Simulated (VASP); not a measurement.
# Si4Mo3 (P6/mmm) in VASP: notebook

Si4Mo3 is run at these levels: PBE; tasks: single point.

Program: VASP 6.6.1. These are calculated values, not measurements. Logs are shortened: lines on timing, memory, paths and dates and some standing lists are left out, and cuts for length are marked.

## Step 1: The cell of the first run

The structure is hexagonal, space group P6/mmm (No. 191). The conventional cell has a = 5.265 Å, b = 5.265 Å, c = 4.972 Å, α = 90.00°, β = 90.00°, γ = 120.00°. Si (site symmetry 6/mmm) has 6 Si at 2.63 Å and 12 Mo at 3.62 Å within 3.7 Å. Si (site symmetry mmm) has 2 Mo at 2.49 Å and 6 Si at 2.63 Å within 3.3 Å. Within 3.3 Å of Mo (site symmetry mmm) lie 2 Si at 2.49 Å and 4 Mo at 2.63 Å.

The cell was generated, and may not be a known phase.

## Step 2: Single point, PBE

Contents of INCAR:

```
SYSTEM = Si4Mo3
ALGO = Normal ; EDIFF = 1E-6
ENCUT = 500 ; GGA = PE
GGA_COMPAT = .FALSE. ; ISIF = 2
ISMEAR = 0 ; LASPH = .TRUE.
LCHARG = .TRUE. ; LELF = .TRUE.
LREAL = .FALSE. ; LVHAR = .TRUE.
LWAVE = .FALSE. ; NBANDS = 38
NELM = 120 ; PREC = Accurate
SIGMA = 0.2
```

Contents of KPOINTS:

```
k-points
0
G
  4 4 3
  0 0 0
```

Contents of POSCAR:

```
Si4Mo3
1.0
    5.2654219478      0.0000000000      0.0000000000
   -2.6327109739      4.5599891684      0.0000000000
    0.0000000000      0.0000000000      4.9715204914
Si Mo
4 3
Direct
    0.0000000000      0.0000000000      0.5000000000
    0.5000000000      0.0000000000      0.5000000000
    0.0000000000      0.5000000000      0.5000000000
    0.5000000000      0.5000000000      0.5000000000
    0.5000000000      0.0000000000      0.0000000000
    0.0000000000      0.5000000000      0.0000000000
    0.5000000000      0.5000000000      0.0000000000
```

Potentials or basis: VASP PAW PBE potentials, release 64 (Si, Mo_sv).

The run is started by

```sh
$ cat potpaw_PBE.64/Si/POTCAR potpaw_PBE.64/Mo_sv/POTCAR > POTCAR
$ mpirun -np 1 vasp_std > vasp.out
```

OUTCAR:

```text
SYSTEM = Si4Mo3
   EDIFF = 1E-6
   ENCUT = 500
   GGA = PE
   ISIF = 2
   ISMEAR = 0
   LASPH = .TRUE.
   LREAL = .FALSE.
   NELM = 120
   PREC = Accurate

 ion  position               nearest neighbor table
   1  0.000  0.000  0.500-   3 2.63   4 2.63   3 2.63   4 2.63   2 2.63   2 2.63
   2  0.500  0.000  0.500-   5 2.49   5 2.49   3 2.63   4 2.63   4 2.63   3 2.63   1 2.63   1 2.63

   3  0.000  0.500  0.500-   6 2.49   6 2.49   1 2.63   2 2.63   1 2.63   2 2.63   4 2.63   4 2.63

   4  0.500  0.500  0.500-   7 2.49   7 2.49   1 2.63   2 2.63   2 2.63   1 2.63   3 2.63   3 2.63

   5  0.500  0.000  0.000-   2 2.49   2 2.49   7 2.63   6 2.63   7 2.63   6 2.63
   6  0.000  0.500  0.000-   3 2.49   3 2.49   5 2.63   5 2.63   7 2.63   7 2.63
   7  0.500  0.500  0.000-   4 2.49   4 2.49   5 2.63   5 2.63   6 2.63   6 2.63

  LATTYP: Found a hexagonal cell.
 ALAT       =     5.2654219478
 C/A-ratio  =     0.9441827342

  Lattice vectors:

 A1 = (   5.2654219478,   0.0000000000,   0.0000000000)
 A2 = (  -2.6327109739,   4.5599891684,   0.0000000000)
 A3 = (   0.0000000000,   0.0000000000,   4.9715204914)

Analysis of symmetry for initial positions (statically):
=====================================================================
 Subroutine PRICEL returns:
 Original cell was already a primitive cell.

 Routine SETGRP: Setting up the symmetry group for a
 hexagonal supercell.

 Subroutine GETGRP returns: Found 24 space group operations
 (whereof 24 operations were pure point group operations)
 out of a pool of 24 trial point group operations.

The static configuration has the point symmetry D_6h.

Analysis of symmetry for dynamics (positions and initial velocities):
=====================================================================
 Subroutine PRICEL returns:
 Original cell was already a primitive cell.

 Routine SETGRP: Setting up the symmetry group for a
 hexagonal supercell.

 Subroutine GETGRP returns: Found 24 space group operations
 (whereof 24 operations were pure point group operations)
 out of a pool of 24 trial point group operations.

The dynamic configuration has the point symmetry D_6h.

 Subroutine INISYM returns: Found 24 space group operations
 (whereof 24 operations are pure point group operations),
 and found     1 'primitive' translations

----------------------------------------------------------------------------------------

                                     Primitive cell

  volume of cell :     119.3675

  direct lattice vectors                    reciprocal lattice vectors
     5.265421948  0.000000000  0.000000000     0.189918303  0.109649383  0.000000000
    -2.632710974  4.559989168  0.000000000     0.000000000  0.219298767  0.000000000
     0.000000000  0.000000000  4.971520491     0.000000000  0.000000000  0.201145706

  length of vectors
     5.265421948  5.265421948  4.971520491     0.219298767  0.219298767  0.201145706

  position of ions in fractional coordinates (direct lattice)
     0.000000000  0.000000000  0.500000000
     0.500000000  0.000000000  0.500000000
     1.000000000  0.500000000  0.500000000
     0.500000000  0.500000000  0.500000000
     0.500000000  0.000000000  0.000000000
     1.000000000  0.500000000  0.000000000
     0.500000000  0.500000000  0.000000000

  ion indices of the primitive-cell ions
   primitive index   ion index
                 1           1
                 2           2
                 3           3
                 4           4
                 5           5
                 6           6
                 7           7

----------------------------------------------------------------------------------------

 KPOINTS: k-points

Automatic generation of k-mesh.
 Grid dimensions read from file:
 generate k-points for:    4    4    3

 Generating k-lattice:

  Cartesian coordinates                     Fractional coordinates (reciprocal lattice)
     0.047479576  0.027412346  0.000000000     0.250000000 -0.000000000  0.000000000
     0.000000000  0.054824692  0.000000000     0.000000000  0.250000000  0.000000000
     0.000000000  0.000000000  0.067048569     0.000000000  0.000000000  0.333333333

  Length of vectors
     0.054824692  0.054824692  0.067048569

  Shift w.r.t. Gamma in fractional coordinates (k-lattice)
     0.000000000  0.000000000  0.000000000

 Subroutine IBZKPT returns following result:
 ===========================================

 Found      8 irreducible k-points:

 Following reciprocal coordinates:
            Coordinates               Weight
  0.000000  0.000000  0.000000      1.000000
  0.250000  0.000000  0.000000      6.000000
  0.500000  0.000000  0.000000      3.000000
  0.250000  0.250000  0.000000      6.000000
  0.000000  0.000000  0.333333      2.000000
  0.250000  0.000000  0.333333     12.000000
  0.500000  0.000000  0.333333      6.000000
  0.250000  0.250000  0.333333     12.000000
[... 60 lines left out ...]
  ---------------------------------------------------
  ext. energy  EPLUGINS =         0.00000000
  ---------------------------------------------------
  free energy    TOTEN  =       -48.50361835 eV

  energy without entropy =      -48.42329795  energy(sigma->0) =      -48.46345815

 E-fermi :   9.2320     XC(G=0): -11.3864

 val. band max:        9.1583318650   @ k =   0.2500   0.2500   0.0000
 cond. band min:       9.2976859453   @ k =   0.2500   0.2500   0.3333
 fundamental gap:      0.1393540804
 Fermi energy:         9.2319731738

 k-point     1 :       0.0000    0.0000    0.0000
  band No.  band energies     occupation
      1     -51.5470      2.00000
      2     -51.2935      2.00000
      3     -51.2935      2.00000
      4     -26.5748      2.00000
      5     -25.8894      2.00000
      6     -25.8894      2.00000
[... 30 lines left out ...]
     37      12.1527      0.00000
     38      12.1527      0.00000

 k-point     2 :       0.2500    0.0000    0.0000
  band No.  band energies     occupation
      1     -51.5155      2.00000
      2     -51.3266      2.00000
      3     -51.2936      2.00000
      4     -26.4052      2.00000
      5     -25.8559      2.00000
      6     -25.7624      2.00000
[... 30 lines left out ...]
     37      11.4690      0.00000
     38      11.4889      0.00000

 k-point     3 :       0.5000    0.0000    0.0000
  band No.  band energies     occupation
      1     -51.4639      2.00000
      2     -51.3797      2.00000
      3     -51.2938      2.00000
      4     -26.2029      2.00000
      5     -25.6348      2.00000
      6     -25.6108      2.00000
[... 30 lines left out ...]
     37      11.3738      0.00000
     38      11.4281      0.00000

 k-point     4 :       0.2500    0.2500    0.0000
  band No.  band energies     occupation
      1     -51.4640      2.00000
      2     -51.3795      2.00000
      3     -51.2938      2.00000
      4     -26.1442      2.00000
      5     -25.8355      2.00000
      6     -25.6349      2.00000
[... 30 lines left out ...]
     37      11.0675      0.00000
     38      11.6242      0.00000

 k-point     5 :       0.0000    0.0000    0.3333
  band No.  band energies     occupation
      1     -51.5470      2.00000
      2     -51.2934      2.00000
      3     -51.2934      2.00000
      4     -26.5746      2.00000
      5     -25.8893      2.00000
      6     -25.8893      2.00000
[... 30 lines left out ...]
     37      12.3132      0.00000
     38      12.3132      0.00000

 k-point     6 :       0.2500    0.0000    0.3333
  band No.  band energies     occupation
      1     -51.5154      2.00000
      2     -51.3265      2.00000
      3     -51.2936      2.00000
      4     -26.4051      2.00000
      5     -25.8558      2.00000
      6     -25.7623      2.00000
[... 30 lines left out ...]
     37      12.0647      0.00000
     38      12.6061      0.00000

 k-point     7 :       0.5000    0.0000    0.3333
  band No.  band energies     occupation
      1     -51.4638      2.00000
      2     -51.3796      2.00000
      3     -51.2937      2.00000
      4     -26.2028      2.00000
      5     -25.6383      2.00000
      6     -25.6107      2.00000
[... 30 lines left out ...]
     37      11.3379      0.00000
     38      11.4358      0.00000

 k-point     8 :       0.2500    0.2500    0.3333
  band No.  band energies     occupation
      1     -51.4639      2.00000
      2     -51.3794      2.00000
      3     -51.2938      2.00000
      4     -26.1441      2.00000
      5     -25.8354      2.00000
      6     -25.6384      2.00000
[... 30 lines left out ...]
     37      11.6880      0.00000
     38      11.8430      0.00000

------------------------ aborting loop because EDIFF is reached ----------------------------------------

  FORCE on cell =-STRESS in cart. coord.  units (eV):
  Direction    XX          YY          ZZ          XY          YZ          ZX
  --------------------------------------------------------------------------------------
  -------------------------------------------------------------------------------------
  Total        0.2231161      0.2231161      0.1229102      0.0000000      0.0000000     -0.0000000
  in kB        2.9947128      2.9947128      1.6497283      0.0000000      0.0000000     -0.0000000
  external PRESSURE =       2.5463846 kB  Pullay stress =       0.0000000 kB

 VOLUME and BASIS-vectors are now :
 -----------------------------------------------------------------------------
  energy-cutoff  :      500.00
  volume of cell :      119.37
      direct lattice vectors                 reciprocal lattice vectors
     5.265421948  0.000000000  0.000000000     0.189918303  0.109649383  0.000000000
    -2.632710974  4.559989168  0.000000000     0.000000000  0.219298767  0.000000000
     0.000000000  0.000000000  4.971520491     0.000000000  0.000000000  0.201145706

 POSITION                                       TOTAL-FORCE (eV/Angst)
 -----------------------------------------------------------------------------------
      0.00000      0.00000      2.48576         0.000000      0.000000      0.000000
      2.63271      0.00000      2.48576         0.000000      0.000000      0.000000
     -1.31636      2.27999      2.48576        -0.000000      0.000000      0.000000
      1.31636      2.27999      2.48576         0.000000      0.000000      0.000000
      2.63271      0.00000      0.00000         0.000000      0.000000      0.000000
     -1.31636      2.27999      0.00000         0.000000      0.000000      0.000000
      1.31636      2.27999      0.00000        -0.000000      0.000000      0.000000
 -----------------------------------------------------------------------------------
    total drift:                               -0.000000      0.000000     -0.000000

  FREE ENERGIE OF THE ION-ELECTRON SYSTEM (eV)
  ---------------------------------------------------
  free  energy   TOTEN  =       -48.5036183513 eV

  energy  without entropy=      -48.4232979454  energy(sigma->0) =      -48.46345815
```

It took 36 s on 1 thread of Intel Xeon 8481C, shared host; peak memory 0.23 GiB.

What came out:

- Free energy: -48.5036 eV
- Pressure: 0.3 GPa
- Band gap on the k mesh: zero (bands 29 and 30 overlap by 1.83 eV)

Levels at points of the mesh, in eV from the Fermi level:
```
           k point  band 26  band 27  band 28  band 29  band 30  band 31  band 32  band 33
(0.00, 0.00, 0.00)    -2.20    -2.20     0.85     1.41     1.41     1.68     1.74     1.96
(0.50, 0.00, 0.00)    -0.81    -0.76    -0.13     0.28     0.32     0.50     0.58     0.59
```

Caveat: the k points lie up to 0.42 Å⁻¹ apart, too coarse for converged energies and pressures of a metal.

## Step 3: Single point, PBE

This run uses another cell than the first one, of 15.15 Å³/atom.

Contents of INCAR:

```
SYSTEM = Si4Mo3
  PREC = Accurate
  ENCUT = 500
  EDIFF = 1E-6
  ISMEAR = 0
  SIGMA = 0.1
  LREAL = .False.
  LASPH = .True.
  NELM = 120
  ALGO = Normal
  ISIF = 2
  LWAVE = .False.
  LCHARG = .False.
  GGA = PE
  NBANDS = 38
  GGA_COMPAT = .False.
```

Contents of KPOINTS:

```
Automatic mesh
0
Gamma
  6 6 4
  0 0 0
```

Contents of POSCAR:

```
Si4Mo3
1.0
    5.2037923748      0.0000000000      0.0000000000
   -2.6018961874      4.5066163926      0.0000000000
    0.0000000000      0.0000000000      4.5223649639
Si Mo
4 3
Direct
    0.0000000000      0.0000000000      0.7488195650
    0.0000000000      0.0000000000      0.2511804350
    0.3333333333      0.6666666667      0.0000000000
    0.6666666667      0.3333333333      0.0000000000
    0.5000000000      0.0000000000      0.5000000000
    0.0000000000      0.5000000000      0.5000000000
    0.5000000000      0.5000000000      0.5000000000
```

Potentials or basis: VASP PAW PBE potentials, release 64 (Si, Mo_sv).

The run is started by

```sh
$ cat potpaw_PBE.64/Si/POTCAR potpaw_PBE.64/Mo_sv/POTCAR > POTCAR
$ mpirun -np 1 vasp_std > vasp.out
```

It used 86 s of CPU time on 1 thread of Intel Xeon 8481C, with other jobs on the host.

It converged, with:

| Quantity | Value |
| --- | --- |
| Free energy | -53.8685 eV |
| Pressure | 0.6 GPa |
| Largest force | 0.118 eV/Å |
| Band gap on the k mesh | zero (bands 29 and 30 overlap by 1.68 eV) |

Forces in eV/Å, atoms in the order of the input:
```
Si   0.000  0.000  0.118
Si   0.000  0.000 -0.118
Si   0.000  0.000  0.000
Si   0.000  0.000  0.000
Mo   0.000  0.000  0.000
Mo   0.000  0.000  0.000
Mo   0.000  0.000  0.000
```

Stress tensor (GPa, compression positive):
```
 3.48  0.00  0.00
 0.00  3.48  0.00
 0.00  0.00 -5.21
```

Levels at points of the mesh, in eV from the Fermi level:
```csv
k point,band 25,band 26,band 27,band 28,band 29,band 30,band 31,band 32,band 33,band 34
"(0.00, 0.00, 0.00)",-3.59,-3.42,-3.42,-0.10,1.03,1.03,1.20,1.33,1.70,1.70
"(0.50, 0.00, 0.00)",-2.09,-1.86,-1.71,-0.91,-0.19,0.94,1.25,1.28,1.46,1.68
"(0.00, 0.00, 0.50)",-2.35,-2.35,-0.79,-0.49,-0.49,0.92,1.10,1.10,1.22,1.25
"(0.50, 0.00, 0.50)",-1.81,-1.62,-1.37,-1.08,-1.06,-0.57,-0.42,0.51,0.98,1.34
```

Caveat: the stress differs along the axes, from -5 to 3 GPa.

## Step 4: Single point, PBE

This run uses another cell than the first one, of 19.60 Å³/atom.

Contents of INCAR:

```
SYSTEM = Si4Mo3
PREC     = Accurate       ! precision mode
ENCUT    = 500            ! plane-wave cutoff, eV
EDIFF    = 1E-6           ! SCF threshold, eV
ISMEAR   = 0              ! smearing method
SIGMA    = 0.2            ! smearing width, eV
LREAL    = .False.        ! projectors in reciprocal space
LASPH    = .True.         ! aspherical terms in the spheres
NELM     = 120            ! most SCF steps
ALGO     = Normal         ! electronic algorithm
ISIF     = 2              ! what is computed and relaxed
LWAVE    = .False.        ! write WAVECAR
LCHARG   = .False.        ! write CHGCAR
GGA      = PE             ! functional
NBANDS   = 38             ! bands
GGA_COMPAT= .False.
```

Contents of KPOINTS:

```
Automatic mesh
0
Gamma
  4 4 3
  0 0 0
```

Contents of POSCAR:

```
Si4Mo3
1.0
    4.4934708968      0.0000000000      0.0000000000
   -2.2467354484      3.8914599478      0.0000000000
    0.0000000000      0.0000000000      7.8474795662
Si Mo
4 3
Direct
    0.3333333333      0.6666666667      0.1663616228
    0.6666666667      0.3333333333      0.1663616228
    0.6666666667      0.3333333333      0.8336383772
    0.3333333333      0.6666666667      0.8336383772
    0.3333333333      0.6666666667      0.5000000000
    0.6666666667      0.3333333333      0.5000000000
    0.0000000000      0.0000000000      0.5000000000
```

The run is started by

```sh
$ cat potpaw_PBE.64/Si/POTCAR potpaw_PBE.64/Mo_sv/POTCAR > POTCAR
$ mpirun -np 1 vasp_std > vasp.out
```

It took 50 s on 1 thread of Intel Xeon 8481C, shared host; peak memory 0.26 GiB.

Results (log left out):

```yaml
Free_energy: -48.2198 eV
Pressure: -0.1 GPa
Largest_force: 0.025 eV/Å
Band_gap_on_the_k_mesh: zero (bands 29 and 30 overlap by 0.83 eV)
```

Forces in eV/Å, atoms in the order of the input:
```
Si   0.000  0.000 -0.025
Si   0.000  0.000 -0.025
Si   0.000  0.000  0.025
Si   0.000  0.000  0.025
Mo   0.000  0.000  0.000
Mo   0.000  0.000  0.000
Mo   0.000  0.000  0.000
```

Stress tensor (GPa, compression positive):
```
-0.11  0.00  0.00
 0.00 -0.11  0.00
 0.00  0.00  0.07
```

Levels at points of the mesh, in eV from the Fermi level:
| k point | band 25 | band 26 | band 27 | band 28 | band 29 | band 30 | band 31 | band 32 | band 33 | band 34 |
| --- | --- | --- | --- | --- | --- | --- | --- | --- | --- | --- |
| (0.00, 0.00, 0.00) | -1.08 | -1.08 | -0.92 | -0.76 | -0.76 | -0.52 | -0.52 | 0.27 | 0.50 | 0.50 |
| (0.50, 0.00, 0.00) | -1.97 | -1.70 | -1.54 | -1.48 | -0.55 | 0.96 | 1.01 | 1.59 | 1.74 | 1.76 |

Caveat: the k points lie up to 0.40 Å⁻¹ apart, too coarse for converged energies and pressures of a metal.

## Step 5: Single point, PBE

This run uses another cell than the first one, of 35.29 Å³/atom.

Contents of INCAR:

```
SYSTEM = Si4Mo3
  ALGO = Normal
  EDIFF = 1E-6
  ENCUT = 500
  GGA = PE
  GGA_COMPAT = .FALSE.
  ISIF = 2
  ISMEAR = 0
  LASPH = .TRUE.
  LCHARG = .TRUE.
  LELF = .TRUE.
  LREAL = .FALSE.
  LVHAR = .TRUE.
  LWAVE = .FALSE.
  NBANDS = 38
  NELM = 120
  PREC = Accurate
  SIGMA = 0.2
```

Contents of KPOINTS:

```
k-points
0
G
  3 3 4
  0 0 0
```

Contents of POSCAR:

```
Si4Mo3
1.0
    7.8962818562      0.0000000000      0.0000000000
   -3.9481409281      6.8383806829      0.0000000000
    0.0000000000      0.0000000000      4.5751517373
Si Mo
4 3
Direct
    0.5000000000      0.0000000000      0.5000000000
    0.0000000000      0.5000000000      0.5000000000
    0.5000000000      0.5000000000      0.5000000000
    0.0000000000      0.0000000000      0.0000000000
    0.0000000000      0.0000000000      0.5000000000
    0.3333333333      0.6666666667      0.5000000000
    0.6666666667      0.3333333333      0.5000000000
```

The run is started by

```sh
$ cat potpaw_PBE.64/Si/POTCAR potpaw_PBE.64/Mo_sv/POTCAR > POTCAR
$ mpirun -np 1 vasp_std > vasp.out
```

Run time: 66 s. Hardware: 1 thread of Intel Xeon 8481C, shared host; peak memory 0.37 GiB.

Results (log left out):

```yaml
Free_energy: -38.3450 eV
Pressure: 0.0 GPa
Band_gap_on_the_k_mesh: zero (bands 29 and 30 overlap by 0.01 eV)
```

Levels at points of the mesh, in eV from the Fermi level:
```tsv
k point	band 25	band 26	band 27	band 28	band 29	band 30	band 31	band 32	band 33	band 34
(0.00, 0.00, 0.00)	-0.34	-0.34	-0.32	-0.32	-0.02	0.11	0.11	0.18	0.69	0.77
(0.00, 0.00, 0.50)	-0.90	-0.20	-0.20	-0.14	-0.14	-0.01	-0.01	0.48	0.87	0.87
```

## Step 6: The runs side by side

```tsv
cell	k mesh	smearing	gap on the mesh (eV)	pressure (GPa)	largest force (eV/Å)
a = 5.265, b = 5.265, c = 4.972 Å, angles 90.0, 90.0, 120.0°, 7 atoms, atomic positions A	4 × 4 × 3	gaussian 0.2 eV	none	0.3	-
a = 5.204, b = 5.204, c = 4.522 Å, angles 90.0, 90.0, 120.0°, 7 atoms, atomic positions B	6 × 6 × 4	gaussian 0.1 eV	none	0.6	0.12
a = 4.493, b = 4.493, c = 7.847 Å, angles 90.0, 90.0, 120.0°, 7 atoms, atomic positions C	4 × 4 × 3	gaussian 0.2 eV	none	-0.1	0.02
a = 7.896, b = 7.896, c = 4.575 Å, angles 90.0, 90.0, 120.0°, 7 atoms, atomic positions D	3 × 3 × 4	gaussian 0.2 eV	none	0.0	-
```

Alike in all rows: task single point; level PBE; potentials or basis VASP PAW PBE potentials, release 64 (Si, Mo_sv); no spin polarisation; cutoff (eV) 500.

Caveats: some runs use coarse meshes; the stress differs along the axes, from -5 to 3 GPa (at least some runs).

Total energies depend on the potentials used, so only differences within one code and one set of settings carry meaning.

The gap in the log of VASP goes by the Fermi energy; the results here count the filled bands.